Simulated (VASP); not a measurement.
A run of VASP 6.6.1 is set up as follows.

INCAR

```
  PREC = Accurate
  ENCUT = 520
  EDIFF = 1E-7
  ISMEAR = 0
  SIGMA = 0.1
  LREAL = False
  LASPH = True
  NELM = 60
  ALGO = Normal
  ISIF = 2
  LWAVE = False
  LCHARG = False
  GGA = PS
  NBANDS = 26
```

KPOINTS

```
Automatic mesh
0
Gamma
  4 4 1
```

Contents of POSCAR:

```
TiO
1.0
    2.8514707066     -0.0186689576      0.0252839089
   -1.4419031449      2.5007213170     -0.0140188111
    0.0493645122     -0.0031040501      5.6366670166
Ti O
2 2
Direct
    0.3630438548      0.6707408381      0.2568738809
    0.6864664936      0.3345497843      0.7217019283
    0.0198768609      0.0681682329     -0.0084931828
    0.0579966001      0.0243690062      0.4966656685
```

Potentials or basis: VASP PAW PBE potentials, release 64 (Ti_sv, O).

Command:

```bash
$ cat potpaw_PBE.64/Ti_sv/POTCAR potpaw_PBE.64/O/POTCAR > POTCAR
$ mpirun -np 1 vasp_std > vasp.out
```

(1) Predict the largest force.

(2) Estimate the band gap on the k mesh.

(3) Estimate the pressure.

## Answers

(1) 2.613 eV/Å.

(2) zero (bands 18 and 19 overlap by 0.05 eV).

(3) -8.4 GPa.

Caveat: the k points lie up to 1.11 Å⁻¹ apart; the PAW data sets were made with another functional, which shifts forces and pressure a little; semilocal functionals often make such compounds metallic where correlation or magnetic order opens a gap, which also shifts bond lengths.

Time and hardware: the PBEsol single point behind this (4 atoms in its input) took 20 s of wall time on one MPI rank of Intel Xeon 8259CL. The host was shared with other jobs, which can slow a run.
